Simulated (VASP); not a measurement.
Write the native input for VASP 6.6.1 that does the following.

| Property | Result |
| --- | --- |
| Task | single point |
| Functional | PBE |
| Potentials or basis | VASP PAW PBE potentials, release 64 (Al, C, N) |
| Cutoff | 600 eV |
| k mesh | 6 × 6 × 6 |
| Occupations | gaussian, width 0.1 eV |
| Spin | collinear spin, ferromagnetic start |
| Starting moments | [0.0, 1.0, 1.0] μB |
| Dipole correction | no |
| Further INCAR settings | ALGO = Normal; EDIFF = 1e-06; NBANDS = 17 |

The structure of AlCN lies in POSCAR:

```
AlCN
1.0
    3.3079749576      0.0000000000      0.0000000000
   -1.6539874788      2.8647903483      0.0000000000
    0.0000000000      0.0000000000      2.8103088041
Al C N
1 1 1
Direct
    0.0000000000      0.0000000000      0.0000000000
    0.6666666667      0.3333333333      0.5000000000
    0.3333333333      0.6666666667      0.5000000000
```

The cell was generated, and may not be a known phase.

The input as run:

INCAR

```
SYSTEM = AlCN
PREC = Accurate ; ENCUT = 600
EDIFF = 1E-6 ; ISMEAR = 0
SIGMA = 0.1 ; LREAL = .FALSE.
LASPH = .TRUE. ; NELM = 200
ALGO = Normal ; ISIF = 2
LWAVE = .FALSE. ; LCHARG = .FALSE.
ISPIN = 2 ; MAGMOM = 0 1 1
LORBIT = 11 ; GGA = PE
NBANDS = 17 ; GGA_COMPAT = .FALSE.
```

KPOINTS

```
regular mesh
0
G
  6 6 6
  0 0 0
```

Potentials or basis: VASP PAW PBE potentials, release 64 (Al, C, N).

Command:

```sh
$ cat potpaw_PBE.64/Al/POTCAR potpaw_PBE.64/C/POTCAR potpaw_PBE.64/N/POTCAR > POTCAR
$ mpirun -np 1 vasp_std > vasp.out
```

Results of the run:

* Pressure: -0.2 GPa
* Band gap on the k mesh: zero (filled and empty bands overlap)
* Net moment: 0.00 μB per cell
* Valence electrons inside the program's atomic spheres: Al 0.63; C 2.21; N 3.53

Caveat: the k points lie up to 0.37 Å⁻¹ apart, too coarse for converged energies and pressures of a metal.

It took 23 s on 1 thread of Intel Xeon 8481C, on a shared host, peak memory 0.17 GiB.
